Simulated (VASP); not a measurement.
Ge3BiH4, 8 atoms in the cell. It takes space group Pm-3m (No. 221, cubic). The conventional cell has a = 5.220 Å, b = 5.220 Å, c = 5.220 Å, α = 90.00°, β = 90.00°, γ = 90.00°. Within 3.4 Å of Ge (site symmetry 4/mmm) lie 6 H at 2.61 Å. Within 3.4 Å of Bi (site symmetry m-3m) lie 6 H at 2.61 Å. H (site symmetry m-3m) has 6 Ge at 2.61 Å within 3.4 Å. Within 3.4 Å of H (site symmetry 4/mmm) lie 4 Ge at 2.61 Å and 2 Bi at 2.61 Å. The cell was generated, and may not be a known phase.

* Program: VASP 6.6.1
* Task: relaxation of cell and atoms
* Functional: PBE
* Potentials or basis: VASP PAW PBE potentials, release 64 (Ge_d, Bi_d, H)
* Cutoff: 600 eV
* k mesh: 4 × 4 × 4
* Occupations: gaussian, width 0.1 eV
* Spin: no spin polarisation
* Dipole correction: no
* Further INCAR settings: ALGO = Normal; EDIFF = 1e-06; IBRION = 2; EDIFFG = -0.04; NSW = 90; ISIF = 3

Potentials or basis: VASP PAW PBE potentials, release 64 (Ge_d, Bi_d, H).

The run is started by

```sh
$ cat potpaw_PBE.64/Ge_d/POTCAR potpaw_PBE.64/Bi_d/POTCAR potpaw_PBE.64/H/POTCAR > POTCAR
$ mpirun -np 1 vasp_std > vasp.out
```

Hardware: 1 thread of AMD EPYC 9R45 96-Core Processor (Zen 5) (shared host).

Task: Estimate the wall time of this run.

Result: It took 110 s on 1 thread of AMD EPYC 9R45 96-Core Processor (Zen 5), with other jobs on the host, peak memory 0.27 GiB. Counts: scf iterations 42, k points 10, ion steps 4.
